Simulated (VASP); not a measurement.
# TePd2Se5 (P-1) in VASP: single point with PBE

Aim: the single point of TePd2Se5 with PBE.

Everything below comes from runs of VASP 6.6.1. Logs are shortened: lines on timing, memory, paths and dates and some standing lists are left out, and cuts for length are marked.

### Step 1. The cell of the first run

The typed cell holds 8 atoms: a = 6.088 Å, b = 6.126 Å, c = 5.793 Å, α = 96.97°, β = 85.55°, γ = 92.28°.

### Step 2. Single point, PBE

File INCAR:

```
SYSTEM = TePd2Se5
PREC     = Accurate       ! precision mode
ENCUT    = 500            ! plane-wave cutoff, eV
EDIFF    = 1E-6           ! SCF threshold, eV
ISMEAR   = 0              ! smearing method
SIGMA    = 0.15           ! smearing width, eV
LREAL    = .False.        ! projectors in reciprocal space
LASPH    = .True.         ! aspherical terms in the spheres
NELM     = 120            ! most SCF steps
ALGO     = Normal         ! electronic algorithm
ISIF     = 2              ! what is computed and relaxed
LWAVE    = .False.        ! write WAVECAR
LCHARG   = .False.        ! write CHGCAR
GGA      = PE             ! functional
NBANDS   = 38             ! bands
GGA_COMPAT= .False.
```

File KPOINTS:

```
regular mesh
0
Gamma
  2 2 2
  0 0 0
```

File POSCAR:

```
TePd2Se5
1.0
    6.0834922819     -0.1136296576      0.2184551827
   -0.1171929570      6.1146960143     -0.3512990759
    0.2359620441     -0.3679145727      5.7769459164
Te Pd Se
1 2 5
Direct
    0.0000000000      0.0000000000      0.5000000000
    0.0000000000      0.0000000000      0.0000000000
    0.5000000000      0.5000000000      0.0000000000
    0.3859796243      0.8570393443      0.9016770940
    0.6140203757      0.1429606557      0.0983229060
    0.1210098765      0.3664438402      0.8669667914
    0.8789901235      0.6335561598      0.1330332086
    0.5000000000      0.0000000000      0.5000000000
```

Potentials or basis: VASP PAW PBE potentials, release 64 (Te, Pd, Se).

Started as:

```console
> cat potpaw_PBE.64/Te/POTCAR potpaw_PBE.64/Pd/POTCAR potpaw_PBE.64/Se/POTCAR > POTCAR
> mpirun -np 1 vasp_std > vasp.out
```

OUTCAR:

```text
SYSTEM = TePd2Se5
   PREC = Accurate
   ENCUT = 500
   EDIFF = 1E-6
   ISMEAR = 0
   LREAL = .False.
   LASPH = .True.
   NELM = 120
   ISIF = 2
   GGA = PE

 ion  position               nearest neighbor table
   1  0.000  0.000  0.500-   2 2.90   2 2.90   7 3.01   6 3.01   8 3.04   8 3.04
   2  0.000  0.000  0.000-   6 2.53   7 2.53   4 2.54   5 2.54   1 2.90   1 2.90
   3  0.500  0.500  0.000-   4 2.46   5 2.46   6 2.56   7 2.56
   4  0.386  0.857  0.902-   5 2.42   3 2.46   2 2.54   8 2.62
   5  0.614  0.143  0.098-   4 2.42   3 2.46   2 2.54   8 2.62
   6  0.121  0.366  0.867-   2 2.53   7 2.54   3 2.56   1 3.01
   7  0.879  0.634  0.133-   2 2.53   6 2.54   3 2.56   1 3.01
   8  0.500  0.000  0.500-   4 2.62   5 2.62   1 3.04   1 3.04

  LATTYP: Found a triclinic cell.
 ALAT       =     5.7934569421
 B/A-ratio  =     1.3643417137
 C/A-ratio  =     1.0509224146
 COS(alpha) =     0.0260735715
 COS(beta)  =     0.0776588024
 COS(gamma) =     0.6389053728

  Lattice vectors:

 A1 = (  -0.2359620441,   0.3679145727,  -5.7769459164)
 A2 = (  -0.1187690871,  -5.7467814416,  -5.4256468405)
 A3 = (  -6.0834922819,   0.1136296576,  -0.2184551827)

Analysis of symmetry for initial positions (statically):
=====================================================================
 Subroutine PRICEL returns:
 Original cell was already a primitive cell.

 Routine SETGRP: Setting up the symmetry group for a
 triclinic supercell.

 Subroutine GETGRP returns: Found  2 space group operations
 (whereof  2 operations were pure point group operations)
 out of a pool of  2 trial point group operations.

The static configuration has the point symmetry S_2 .

Analysis of symmetry for dynamics (positions and initial velocities):
=====================================================================
 Subroutine PRICEL returns:
 Original cell was already a primitive cell.

 Routine SETGRP: Setting up the symmetry group for a
 triclinic supercell.

 Subroutine GETGRP returns: Found  2 space group operations
 (whereof  2 operations were pure point group operations)
 out of a pool of  2 trial point group operations.

The dynamic configuration has the point symmetry S_2 .

 Subroutine INISYM returns: Found  2 space group operations
 (whereof  2 operations are pure point group operations),
 and found     1 'primitive' translations

----------------------------------------------------------------------------------------

                                     Primitive cell

  volume of cell :     213.7353

  direct lattice vectors                    reciprocal lattice vectors
     6.083492282 -0.113629658  0.218455183     0.164666353  0.002779719 -0.006548843
    -0.117192957  6.114696014 -0.351299076     0.002695200  0.164186501  0.010346408
     0.235962044 -0.367914573  5.776945916    -0.006062961  0.009879151  0.173978661

  length of vectors
     6.088473759  6.125900144  5.793456942     0.164819968  0.164534250  0.174364364

  position of ions in fractional coordinates (direct lattice)
     0.000000000  0.000000000  0.500000000
     0.000000000  0.000000000  0.000000000
     0.500000000  0.500000000  0.000000000
     0.385979624  0.857039344  0.901677094
     0.614020376  0.142960656  0.098322906
     0.121009876  0.366443840  0.866966791
     0.878990124  0.633556160  0.133033209
     0.500000000  0.000000000  0.500000000

  ion indices of the primitive-cell ions
   primitive index   ion index
                 1           1
                 2           2
                 3           3
                 4           4
                 5           5
                 6           6
                 7           7
                 8           8

----------------------------------------------------------------------------------------

 KPOINTS: regular mesh

Automatic generation of k-mesh.
 Grid dimensions read from file:
 generate k-points for:    2    2    2

 Generating k-lattice:

  Cartesian coordinates                     Fractional coordinates (reciprocal lattice)
     0.082333176  0.001389859 -0.003274421     0.500000000  0.000000000  0.000000000
     0.001347600  0.082093250  0.005173204     0.000000000  0.500000000  0.000000000
    -0.003031480  0.004939576  0.086989330     0.000000000  0.000000000  0.500000000

  Length of vectors
     0.082409984  0.082267125  0.087182182

  Shift w.r.t. Gamma in fractional coordinates (k-lattice)
     0.000000000  0.000000000  0.000000000

 Subroutine IBZKPT returns following result:
 ===========================================

 Found      8 irreducible k-points:

 Following reciprocal coordinates:
            Coordinates               Weight
  0.000000  0.000000  0.000000      1.000000
  0.500000 -0.000000  0.000000      1.000000
  0.000000  0.500000  0.000000      1.000000
  0.500000  0.500000 -0.000000      1.000000
  0.000000  0.000000  0.500000      1.000000
  0.500000  0.000000  0.500000      1.000000
  0.000000  0.500000  0.500000      1.000000
  0.500000  0.500000  0.500000      1.000000
   k-points           NKPTS =      8   k-points in BZ     NKDIM =      8   number of bands    NBANDS=     38
   number of dos      NEDOS =    301   number of ions     NIONS =      8
   total plane-waves  NPLWV =  96768
   dimension x,y,z NGX =    48 NGY =   48 NGZ =   42
   dimension x,y,z NGXF=    96 NGYF=   96 NGZF=   84
   ions per type =               1   2   5
   NGX,Y,Z   is equivalent  to a cutoff of  13.11, 13.03, 12.05 a.u.
   NGXF,Y,Z  is equivalent  to a cutoff of  26.21, 26.05, 24.10 a.u.
 SYSTEM =  TePd2Se5
   PREC   = accura    normal or accurate (medium, high low for compatibility)
   ISTART =      0    job   : 0-new  1-cont  2-samecut
   ICHARG =      2    charge: 1-file 2-atom 10-const
   ISPIN  =      1    spin polarized calculation?
   LNONCOLLINEAR =      F non collinear calculations
   LSORBIT =      F    spin-orbit coupling
   LASPH  =      T    aspherical Exc in radial PAW
   ENCUT  =  500.0 eV  36.75 Ry    6.06 a.u.  11.10 11.17 10.56*2*pi/ulx,y,z
   NELM   =    120;   NELMIN=  2; NELMDL= -5     # of ELM steps
   EDIFF  = 0.1E-05   stopping-criterion for ELM
   LREAL  =      F    real-space projection
   EDIFFG = 0.1E-04   stopping-criterion for IOM
   NSW    =      0    number of steps for IOM
   IBRION =     -1    ionic relax: 0-MD 1-quasi-New 2-CG
   NFREE  =      0    steps in history (QN), initial steepest desc. (CG)
   ISIF   =      2    stress and relaxation
   ISYM   =      2    0-nonsym 1-usesym 2-fastsym
   POTIM  = 0.5000    time-step for ionic-motion
   TEBEG  =    0.0;   TEEND  =   0.0 temperature during run
   PSTRESS=    0.0 pullay stress
   NELECT =      56.0000    total number of electrons
   NUPDOWN=      -1.0000    fix difference up-down
   EMIN   =  10.00;   EMAX   =-10.00  energy-range for DOS
   EFERMI =   0.00;   METHOD = LEGACY
   ISMEAR =     0;   SIGMA  =   0.15  broadening in eV -4-tet -1-fermi 0-gaus
   EFERMI_NEDOS =   21; number of points for ismear=-14 and -15
   IALGO  =     38    algorithm
   IMIX   =      4    mixing-type and parameters
     AMIX     =   0.40;   BMIX     =  1.00
     AMIX_MAG =   1.60;   BMIX_MAG =  1.00
  volume/ion in A,a.u.               =      26.72       180.29
  Fermi-wavevector in a.u.,A,eV,Ry     =   1.047560  1.979601 14.930775  1.097381
  Thomas-Fermi vector in A             =   2.182445
   LORBIT       =      0    0 simple, 1 ext, 2 COOP (PROOUT), +10 PAW based schemes
   GGA     = PE    functional components
   LHFCALC =     F    Hartree Fock is set to
   AEXX    =    0.0000 exact exchange contribution
   IVDW    =     0    specifies the selected vdW correction
   LEPSILON=     F    determine dielectric tensor
   LRPA    =     F    only Hartree local field effects (RPA)
 non-spin polarized calculation
 Gauss-broadening in eV      SIGMA  =   0.15
  energy-cutoff  :      500.00
  volume of cell :      213.74
 maximum number of plane-waves:      5438
 NGX is ok and might be reduce to    48
   NGX = 23   NGY = 23   NGZ = 21

 number of electron      55.9999998 magnetization

 Free energy of the ion-electron system (eV)
  ---------------------------------------------------
  ext. energy  EPLUGINS =         0.00000000
  ---------------------------------------------------
  free energy    TOTEN  =       -32.07803112 eV

  energy without entropy =      -32.06141276  energy(sigma->0) =      -32.06972194

 E-fermi :   3.9104     XC(G=0):  -9.0612

 val. band max:        3.7589023769   @ k =   0.0000   0.5000   0.0000
 cond. band min:       4.0123954550   @ k =   0.5000   0.0000   0.5000
 fundamental gap:      0.2534930781
 Fermi energy:         3.9104115618

 k-point     1 :       0.0000    0.0000    0.0000
  band No.  band energies     occupation
      1     -11.7879      2.00000
      2     -10.4789      2.00000
      3      -8.9892      2.00000
      4      -8.5546      2.00000
      5      -8.4618      2.00000
      6      -6.4701      2.00000
[... 30 lines left out ...]
     37       9.3902      0.00000
     38      10.0632      0.00000

 k-point     2 :       0.5000   -0.0000    0.0000
  band No.  band energies     occupation
      1     -11.6005      2.00000
      2     -10.6561      2.00000
      3      -8.9750      2.00000
      4      -8.6896      2.00000
      5      -8.2122      2.00000
      6      -6.9795      2.00000
[... 30 lines left out ...]
     37       8.9494      0.00000
     38       9.7452      0.00000

 k-point     3 :       0.0000    0.5000    0.0000
  band No.  band energies     occupation
      1     -11.6071      2.00000
      2     -10.5541      2.00000
      3      -9.0535      2.00000
      4      -9.0060      2.00000
      5      -8.2458      2.00000
      6      -6.3200      2.00000
[... 30 lines left out ...]
     37       8.8042      0.00000
     38       9.8961      0.00000

 k-point     4 :       0.5000    0.5000   -0.0000
  band No.  band energies     occupation
      1     -11.5018      2.00000
      2     -10.4257      2.00000
      3      -9.3157      2.00000
      4      -9.0676      2.00000
      5      -8.1699      2.00000
      6      -6.7191      2.00000
[... 30 lines left out ...]
     37       9.0017      0.00000
     38       9.7230      0.00000

 k-point     5 :       0.0000    0.0000    0.5000
  band No.  band energies     occupation
      1     -11.5394      2.00000
      2     -10.4316      2.00000
      3      -9.8992      2.00000
      4      -8.6687      2.00000
      5      -7.8607      2.00000
      6      -6.1678      2.00000
[... 30 lines left out ...]
     37       9.4740      0.00000
     38       9.5364      0.00000

 k-point     6 :       0.5000    0.0000    0.5000
  band No.  band energies     occupation
      1     -11.3503      2.00000
      2     -10.6304      2.00000
      3      -9.6797      2.00000
      4      -8.8580      2.00000
      5      -7.8543      2.00000
      6      -6.6975      2.00000
[... 30 lines left out ...]
     37       9.3390      0.00000
     38       9.8906      0.00000

 k-point     7 :       0.0000    0.5000    0.5000
  band No.  band energies     occupation
      1     -11.3285      2.00000
      2     -10.5694      2.00000
      3      -9.8909      2.00000
      4      -8.7714      2.00000
      5      -7.9581      2.00000
      6      -6.3886      2.00000
[... 30 lines left out ...]
     37       9.2669      0.00000
     38       9.4759      0.00000

 k-point     8 :       0.5000    0.5000    0.5000
  band No.  band energies     occupation
      1     -11.2396      2.00000
      2     -10.4412      2.00000
      3      -9.8889      2.00000
      4      -8.9225      2.00000
      5      -8.0044      2.00000
      6      -6.9344      2.00000
[... 30 lines left out ...]
     37       9.2084      0.00000
     38       9.7671      0.00000

------------------------ aborting loop because EDIFF is reached ----------------------------------------

  FORCE on cell =-STRESS in cart. coord.  units (eV):
  Direction    XX          YY          ZZ          XY          YZ          ZX
  --------------------------------------------------------------------------------------
  -------------------------------------------------------------------------------------
  Total        0.0883030      0.2027002     -0.3358271      0.0916564     -0.0017970      0.0842562
  in kB        0.6619267      1.5194571     -2.5173867      0.6870640     -0.0134708      0.6315910
  external PRESSURE =      -0.1120009 kB  Pullay stress =       0.0000000 kB

 VOLUME and BASIS-vectors are now :
 -----------------------------------------------------------------------------
  energy-cutoff  :      500.00
  volume of cell :      213.74
      direct lattice vectors                 reciprocal lattice vectors
     6.083492282 -0.113629658  0.218455183     0.164666353  0.002779719 -0.006548843
    -0.117192957  6.114696014 -0.351299076     0.002695200  0.164186501  0.010346408
     0.235962044 -0.367914573  5.776945916    -0.006062961  0.009879151  0.173978661

 POSITION                                       TOTAL-FORCE (eV/Angst)
 -----------------------------------------------------------------------------------
      0.11798     -0.18396      2.88847         0.000000      0.000000     -0.000000
      0.00000      0.00000      0.00000         0.000000      0.000000      0.000000
      2.98315      3.00053     -0.06642         0.000000      0.000000     -0.000000
      2.46043      4.86494      4.99218        -0.026242      0.031895     -0.035688
      3.74183      0.76822      0.65192         0.026242     -0.031895      0.035688
      0.89779      1.90797      4.90612         0.026040      0.038864     -0.003821
      5.30447      3.72518      0.73798        -0.026040     -0.038864      0.003821
      3.15973     -0.24077      2.99770         0.000000     -0.000000      0.000000
 -----------------------------------------------------------------------------------
    total drift:                               -0.000000     -0.000000      0.000000

  FREE ENERGIE OF THE ION-ELECTRON SYSTEM (eV)
  ---------------------------------------------------
  free  energy   TOTEN  =       -32.0780311196 eV

  energy  without entropy=      -32.0614127554  energy(sigma->0) =      -32.06972194
```

It took 1.9 min on 1 thread of Intel Xeon 8481C, shared host; peak memory 0.32 GiB.

What came out:

- Free energy: -32.0780 eV
- Pressure: 0.0 GPa
- Largest force: 0.055 eV/Å
- Band gap on the k mesh: zero (bands 28 and 29 overlap by 1.03 eV)

Forces in eV/Å, atoms in the order of the input:
```
Te   0.000  0.000  0.000
Pd   0.000  0.000  0.000
Pd   0.000  0.000  0.000
Se  -0.026  0.032 -0.036
Se   0.026 -0.032  0.036
Se   0.026  0.039 -0.004
Se  -0.026 -0.039  0.004
Se   0.000  0.000  0.000
```

Caveat: the k points lie up to 0.55 Å⁻¹ apart, too coarse for converged energies and pressures of a metal; spin-orbit coupling is left out, which moves the levels of the heavy elements.

The gap in the log of VASP goes by the Fermi energy; the results here count the filled bands.